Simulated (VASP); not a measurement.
# MgO (pbe) (Fm-3m) in VASP: elastic constants with PBE

Aim: the elastic constants of MgO (pbe) with PBE.

Everything below comes from runs of VASP 6.6.1. Logs are shortened: lines on timing, memory, paths and dates and some standing lists are left out, and cuts for length are marked.

### 1 The cell of the first run

Symmetry: Fm-3m, No. 225, cubic system. The conventional cell has a = 4.254 Å, b = 4.254 Å, c = 4.254 Å, α = 90.00°, β = 90.00°, γ = 90.00°. Mg (site symmetry m-3m) has 6 O at 2.13 Å within 2.8 Å. O (site symmetry m-3m) has 6 Mg at 2.13 Å within 2.8 Å.

### 2 Elastic constants, PBE

File INCAR:

```
SYSTEM = MgO
ALGO = Normal
EDIFF = 1E-8
ENCUT = 600
GGA = PE
IBRION = 6
ISIF = 3
ISMEAR = 0
LASPH = .TRUE.
LCHARG = .FALSE.
LREAL = .FALSE.
LWAVE = .FALSE.
NELM = 100
NFREE = 2
NSW = 1
POTIM = 0.015
PREC = Accurate
SIGMA = 0.01
```

File KPOINTS:

```
k-points
0
G
  10 10 10
  0 0 0
```

File POSCAR:

```
MgO
1.0
    0.0000000000      2.1272357887      2.1272357887
    2.1272357887      0.0000000000      2.1272357887
    2.1272357887      2.1272357887      0.0000000000
Mg O
1 1
Direct
    0.0000000000      0.0000000000      0.0000000000
    0.5000000000      0.5000000000      0.5000000000
```

Potentials or basis: VASP PAW PBE potentials, release 64 (Mg, O).

Run with:

```console
> cat potpaw_PBE.64/Mg/POTCAR potpaw_PBE.64/O/POTCAR > POTCAR
> mpirun -np 1 vasp_std > vasp.out
```

OUTCAR:

```text
SYSTEM = MgO
   EDIFF = 1E-8
   ENCUT = 600
   GGA = PE
   IBRION = 6
   ISIF = 3
   ISMEAR = 0
   LASPH = .TRUE.
   LREAL = .FALSE.
   NELM = 100
   NFREE = 2
   NSW = 1
   POTIM = 0.015
   PREC = Accurate

 ion  position               nearest neighbor table
   1  0.000  0.000  0.000-   2 2.13   2 2.13   2 2.13   2 2.13   2 2.13   2 2.13
   2  0.500  0.500  0.500-   1 2.13   1 2.13   1 2.13   1 2.13   1 2.13   1 2.13

  LATTYP: Found a face centered cubic cell.
 ALAT       =     4.2544715774

  Lattice vectors:

 A1 = (   0.0000000000,   2.1272357887,   2.1272357887)
 A2 = (   2.1272357887,   0.0000000000,   2.1272357887)
 A3 = (   2.1272357887,   2.1272357887,   0.0000000000)

Analysis of symmetry for initial positions (statically):
=====================================================================
 Subroutine PRICEL returns:
 Original cell was already a primitive cell.

 Routine SETGRP: Setting up the symmetry group for a
 face centered cubic supercell.

 Subroutine GETGRP returns: Found 48 space group operations
 (whereof 48 operations were pure point group operations)
 out of a pool of 48 trial point group operations.

The static configuration has the point symmetry O_h .

Analysis of symmetry for dynamics (positions and initial velocities):
=====================================================================
 Subroutine PRICEL returns:
 Original cell was already a primitive cell.

 Routine SETGRP: Setting up the symmetry group for a
 face centered cubic supercell.

 Subroutine GETGRP returns: Found 48 space group operations
 (whereof 48 operations were pure point group operations)
 out of a pool of 48 trial point group operations.

The dynamic configuration has the point symmetry O_h .

 Subroutine INISYM returns: Found 48 space group operations
 (whereof 48 operations are pure point group operations),
 and found     1 'primitive' translations

----------------------------------------------------------------------------------------

                                     Primitive cell

  volume of cell :      19.2520

  direct lattice vectors                    reciprocal lattice vectors
     0.000000000  2.127235789  2.127235789    -0.235046816  0.235046816  0.235046816
     2.127235789  0.000000000  2.127235789     0.235046816 -0.235046816  0.235046816
     2.127235789  2.127235789  0.000000000     0.235046816  0.235046816 -0.235046816

  length of vectors
     3.008365703  3.008365703  3.008365703     0.407113028  0.407113028  0.407113028

  position of ions in fractional coordinates (direct lattice)
     0.000000000  0.000000000  0.000000000
     0.500000000  0.500000000  0.500000000

  ion indices of the primitive-cell ions
   primitive index   ion index
                 1           1
                 2           2

----------------------------------------------------------------------------------------

 KPOINTS: k-points

Automatic generation of k-mesh.
 Grid dimensions read from file:
 generate k-points for:   10   10   10

 Generating k-lattice:

  Cartesian coordinates                     Fractional coordinates (reciprocal lattice)
[... 106 lines left out ...]
  ---------------------------------------------------
  free energy    TOTEN  =       -11.91482946 eV

  energy without entropy =      -11.91482946  energy(sigma->0) =      -11.91482946

------------------------ aborting loop because EDIFF is reached ----------------------------------------

  FORCE on cell =-STRESS in cart. coord.  units (eV):
  Direction    XX          YY          ZZ          XY          YZ          ZX
  --------------------------------------------------------------------------------------
  -------------------------------------------------------------------------------------
  Total       -0.1251914     -0.1251914     -0.1251914      0.0000000      0.0000000      0.0000000
  in kB      -10.4185722    -10.4185722    -10.4185722      0.0000000      0.0000000      0.0000000
  external PRESSURE =     -10.4185722 kB  Pullay stress =       0.0000000 kB
[... 89 lines left out ...]
  FREE ENERGIE OF THE ION-ELECTRON SYSTEM (eV)
  ---------------------------------------------------
  free  energy   TOTEN  =       -11.9128898140 eV

  energy  without entropy=      -11.9128898140  energy(sigma->0) =      -11.91288981

[... ionic steps 4 to 14 ...]

--------------------------------------- Ionic step       15  -------------------------------------------

 number of electron       8.0000004 magnetization

------------------------ aborting loop because EDIFF is reached ----------------------------------------
[... 67 lines left out ...]
--------------------------------------- Ionic step       17  -------------------------------------------

 number of electron       8.0000002 magnetization

 Free energy of the ion-electron system (eV)
  ---------------------------------------------------
  ext. energy  EPLUGINS =         0.00000000
  ---------------------------------------------------
  free energy    TOTEN  =       -11.91428979 eV

  energy without entropy =      -11.91428979  energy(sigma->0) =      -11.91428979

 E-fermi :   3.0458     XC(G=0): -10.9367

 val. band max:        2.9625834403   @ k =   0.0000   0.0000   0.0000
 cond. band min:       7.4034623013   @ k =   0.0000   0.0000   0.0000
 fundamental gap:      4.4408788610
 Fermi energy:         3.0457834623

 k-point     1 :       0.0000    0.0000    0.0000
  band No.  band energies     occupation
      1     -14.1485      2.00000
      2       2.9623      2.00000
      3       2.9626      2.00000
      4       2.9626      2.00000
      5       7.4035      0.00000
      6      18.5949      0.00000
      7      18.5954      0.00000
      8      18.5954      0.00000
[... 243 lines left out ...]
 k-point    24 :       0.4000    0.3000    0.0000
  band No.  band energies     occupation
      1     -12.9787      2.00000
      2      -0.5148      2.00000
      3       1.7030      2.00000
      4       1.9144      2.00000
      5      12.2421      0.00000
      6      13.0474      0.00000
      7      16.2473      0.00000
      8      20.7497      0.00000

 [... further k-points ...]

------------------------ aborting loop because EDIFF is reached ----------------------------------------

  FORCE on cell =-STRESS in cart. coord.  units (eV):
  Direction    XX          YY          ZZ          XY          YZ          ZX
  --------------------------------------------------------------------------------------
  -------------------------------------------------------------------------------------
  Total       -0.1167129     -0.1254589     -0.1254589      0.0000000      0.0000000      0.0000000
  in kB       -9.7129773    -10.4408322    -10.4408322      0.0000000      0.0000000      0.0000000
  external PRESSURE =     -10.1982139 kB  Pullay stress =       0.0000000 kB
[... 17 lines left out ...]
  FREE ENERGIE OF THE ION-ELECTRON SYSTEM (eV)
  ---------------------------------------------------
  free  energy   TOTEN  =       -11.9142897898 eV

  energy  without entropy=      -11.9142897898  energy(sigma->0) =      -11.91428979

 INTERNAL STRAIN TENSORS FROM STRAINED CELLS
 ============================================

 INTERNAL STRAIN TENSOR FOR ION    1 for displacements in x,y,z  (eV/Angst):
          X           Y           Z          XY          YZ          ZX
  --------------------------------------------------------------------------------
  x     0.00000    -0.00000    -0.00000    -0.00000     0.00000     0.00000
  y     0.00000     0.00000    -0.00000     0.00000     0.00000     0.00000
  z     0.00000     0.00000    -0.00000    -0.00000    -0.00000    -0.00000

 INTERNAL STRAIN TENSORS FROM DISPLACED ATOMS
 ============================================

 INTERNAL STRAIN TENSOR FOR ION    1 for displacements in x,y,z  (eV/Angst):
          X           Y           Z          XY          YZ          ZX
  --------------------------------------------------------------------------------
  x     0.00000     0.00000     0.00000     0.00000     0.00000     0.00000
  y     0.00000     0.00000     0.00000     0.00000     0.00000     0.00000
  z     0.00000     0.00000     0.00000     0.00000     0.00000     0.00000

 INTERNAL STRAIN TENSOR FOR ION    2 for displacements in x,y,z  (eV/Angst):
          X           Y           Z          XY          YZ          ZX
  --------------------------------------------------------------------------------
  x     0.00000     0.00000     0.00000     0.00000     0.00000     0.00000
  y     0.00000     0.00000     0.00000     0.00000     0.00000     0.00000
  z     0.00000     0.00000     0.00000     0.00000     0.00000     0.00000

 Eigenvectors and eigenvalues of the dynamical matrix
 ----------------------------------------------------

   1 f  =   11.007251 THz    69.160599 2PiTHz  367.162379 cm-1    45.522313 meV
             X         Y         Z           dx          dy          dz
      0.000000  0.000000  0.000000     0.630015    0.000000   -0.000000
      2.127236  2.127236  2.127236    -0.776583    0.000000   -0.000000
[... 21 lines left out ...]
   6 f/i=    0.000608 THz     0.003819 2PiTHz    0.020274 cm-1     0.002514 meV
             X         Y         Z           dx          dy          dz
      0.000000  0.000000  0.000000    -0.465476   -0.491021    0.381198
      2.127236  2.127236  2.127236    -0.377625   -0.398349    0.309253

--------------------------------------------------------------------------------------------------------

 ELASTIC MODULI CONTR FROM IONIC RELAXATION (kBar)
 Direction    XX          YY          ZZ          XY          YZ          ZX
 --------------------------------------------------------------------------------
 XX           0.0000      0.0000      0.0000      0.0000      0.0000      0.0000
 YY           0.0000      0.0000      0.0000      0.0000      0.0000      0.0000
 ZZ           0.0000      0.0000      0.0000      0.0000      0.0000      0.0000
 XY           0.0000      0.0000      0.0000      0.0000      0.0000      0.0000
 YZ           0.0000      0.0000      0.0000      0.0000      0.0000      0.0000
 ZX           0.0000      0.0000      0.0000      0.0000      0.0000      0.0000
 --------------------------------------------------------------------------------

 TOTAL ELASTIC MODULI (kBar)
 Direction    XX          YY          ZZ          XY          YZ          ZX
 --------------------------------------------------------------------------------
 XX        2668.7248    895.4361    895.4361      0.0000      0.0000      0.0000
 YY         895.4361   2668.7248    895.4361      0.0000     -0.0000     -0.0000
 ZZ         895.4361    895.4361   2668.7248      0.0000     -0.0000      0.0000
 XY           0.0000      0.0000      0.0000   1421.0309     -0.0000      0.0000
 YZ           0.0000     -0.0000     -0.0000     -0.0000   1421.0309      0.0000
 ZX           0.0000     -0.0000      0.0000      0.0000      0.0000   1421.0309
 --------------------------------------------------------------------------------
```

It took 3.3 min on 1 thread of Intel Xeon Platinum 8259CL at 2.50GHz (Skylake/Cascade Lake), shared host; peak memory 0.24 GiB.

Results:

| Quantity | Value |
| --- | --- |
| Elastic constants C11, C12, C44 | 266, 89, 142 GPa |
| Voigt bulk modulus | 148 GPa |
| Highest phonon frequency at Γ, LO-TO splitting left out | 367 cm⁻¹ |

Phonon frequencies in cm⁻¹ (negative: imaginary):
```csv
q point,frequencies
"(0.000, 0.000, 0.000)",0 0 0 367 367 367
```

Elastic tensor in Voigt notation (GPa, in the Cartesian axes of the cell as first typed):
```
266  89  89   0   0   0
 89 266  89   0   0   0
 89  89 266   0   0   0
  0   0   0 142   0   0
  0   0   0   0 142   0
  0   0   0   0   0 142
```

Clamped-ion elastic tensor (GPa):
```
266  89  89   0   0   0
 89 266  89   0   0   0
 89  89 266   0   0   0
  0   0   0 142   0   0
  0   0   0   0 142   0
  0   0   0   0   0 142
```

On the elastic constants: the cell is under a tension of 1.0 GPa (a pressure of −1.0 GPa), the mean of the first three numbers on OUTCAR's first "in kB" line. By the convention of its IBRION = 6 tables, VASP leaves the pressure out of the nine constants of the upper-left block (C11, C12, …, C33). The slopes of stress against strain, which give the moduli and decide stability, include it. So 1.0 GPa was taken from those nine, and the others, such as C44, are unchanged. That makes C11 266 GPa in place of 267, and the Voigt bulk modulus 148 GPa in place of 149. The table in the OUTCAR excerpt is as VASP printed it.

Caveat: the cell is under stress, which shifts elastic constants.
